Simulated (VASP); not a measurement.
Si7N:

```xyz
8
Lattice="5.7020 0.0000 0.0000 -2.8510 4.9381 0.0000 0.0000 0.0000 5.0395" Properties=species:S:1:pos:R:3 pbc="T T T"
Si    0.0000    3.2921    3.2246
Si    2.8510    1.6460    3.2246
Si    2.8510    0.0000    2.0185
Si   -1.4255    2.4691    2.0185
Si    1.4255    2.4691    2.0185
Si    0.0000    3.2921    0.0957
Si    2.8510    1.6460    0.0957
N     0.0000    0.0000    3.6569
```

The cell was generated, and may not be a known phase.

```yaml
Program: VASP 6.6.1
Task: relaxation of cell and atoms
Functional: PBE
Potentials_or_basis: VASP PAW PBE potentials, release 64 (Si, N)
Cutoff: 600 eV
k_mesh: 3 × 3 × 3
Occupations: gaussian, width 0.2 eV
Spin: no spin polarisation
```

At the start: pressure 29.8 GPa; volume 17.74 Å³/atom.

Q: Where does the relaxation end?

A: Over 31 steps the energy falls by 893.4 meV/atom and the volume is 21.83 Å³/atom (+23.1 %); space group P6mm (No. 183, to 0.1 Å) before and after.

Step by step:
```csv
step,energy change (eV),largest force (eV/Å),pressure (GPa),volume (Å³)
1,0.0000,8.8466,29.75,141.90
2,-4.1565,0.7871,-5.67,218.57
3,-5.5523,1.3879,-1.55,178.01
4,-5.5641,1.4685,-1.29,176.79
5,-5.5767,1.7433,-0.36,172.95
6,-5.5775,1.6943,-0.53,173.61
7,-5.8223,0.5661,-1.70,173.23
8,-5.8439,0.5846,-1.89,173.06
9,-5.9063,0.7060,0.66,166.84
10,-5.9073,0.6953,0.36,167.43
11,-5.9534,0.7406,0.92,166.86
12,-5.9834,0.8200,2.13,165.85
13,-6.0040,0.8322,1.98,166.45
14,-6.0627,0.8672,1.54,168.28
15,-6.1683,0.9268,0.75,171.97
16,-6.3340,1.0142,-0.55,179.49
17,-6.3506,1.3219,-2.34,195.09
18,-6.4096,1.1080,-1.56,187.12
19,-6.4749,1.0502,-1.64,188.15
20,-6.6247,0.9608,-1.84,191.23
21,-6.7165,0.8092,-2.13,197.37
22,-6.8397,0.6528,-1.69,194.37
23,-7.0454,0.5223,0.12,185.55
24,-7.0507,0.6189,0.64,183.65
25,-7.0971,0.3638,-0.33,183.67
26,-7.1042,0.2569,-0.92,183.67
27,-7.1248,0.1539,-0.54,181.18
28,-7.1391,0.0468,0.23,176.74
29,-7.1450,0.0816,-0.08,175.76
30,-7.1453,0.0913,-0.17,175.48
31,-7.1472,0.0418,-0.03,174.62
```

Final structure:
```
Si N
1.0
     6.07883    0.00000    0.00000
    -3.03941    5.26442    0.00000
     0.00000    0.00000    5.45661
Si N
7 1
Cartesian
  0.0000 3.5096 3.7737
  3.0394 1.7548 3.7737
  0.0000 5.2644 2.2064
  4.5591 2.6322 2.2064
  1.5197 2.6322 2.2064
  0.0000 3.5096 0.6348
  3.0394 1.7548 0.6348
  0.0000 0.0000 2.2702
```

Caveat: the k points lie up to 0.40 Å⁻¹ apart in the final cell, too coarse for converged energies and pressures of a metal; the volume moved by over 15 % at a fixed basis, so the end points are rough; an odd number of electrons without spin polarisation forces a metal; a magnetic or distorted state may lie lower; the relaxation stopped at a loose force limit of 0.08 eV/Å, so its end isn't a converged minimum.

The PBE cell relaxation behind this (8 atoms in its input) took 12 min (wall time) on one MPI rank of Intel Xeon (Emerald Rapids). The command was `mpirun -np 1 vasp_std > vasp.out`. The host was shared with other jobs.
